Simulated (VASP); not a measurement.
Input of a VASP 6.6.1 run:

INCAR

```
PREC = Accurate
ENCUT = 400
EDIFF = 1E-6
ISMEAR = 0
SIGMA = 0.1
LREAL = F
LASPH = T
NELM = 120
ALGO = Normal
ISIF = 2
LWAVE = F
LCHARG = F
LDIPOL = T
IDIPOL = 3
DIPOL = 0.5 0.5 0.500
GGA = PE
IVDW = 12
NBANDS = 18
GGA_COMPAT = F
NELMDL = -8
```

Contents of KPOINTS:

```
Automatic mesh
0
Gamma
  6 6 1
```

File POSCAR:

```
PtSe2
1.0
    3.3175241600      0.0000000000      0.0000000000
   -1.6587620800      2.8730602002      0.0000000000
    0.0000000000      0.0000000000     32.0000000000
Pt Se
1 2
Direct
    0.0000000000      0.0000000000      0.5000000000
    0.3333333333      0.6666666667      0.5486650622
    0.3333333333      0.6666666667      0.4513349378
```

Potentials or basis: VASP PAW PBE potentials, release 64 (Pt, Se).

Command:

```bash
$ cat potpaw_PBE.64/Pt/POTCAR potpaw_PBE.64/Se/POTCAR > POTCAR
$ mpirun -np 1 vasp_std > vasp.out
```

Estimate the largest force.

1.452 eV/Å.

Estimate the dispersion energy per atom.

-0.358 eV.

Forces on the atoms (eV/Å):
```
Pt   0.000  0.000  0.000
Se   0.000  0.000  1.452
Se   0.000  0.000 -1.452
```

Caveat: the k points lie up to 0.36 Å⁻¹ apart, too coarse for converged energies and pressures of a metal.

Cost: the PBE+D3(BJ) single point behind this (3 atoms in its input) took 33 s of wall time on one MPI rank of Intel Xeon 8481C. The host was shared with other jobs, which can slow a run.
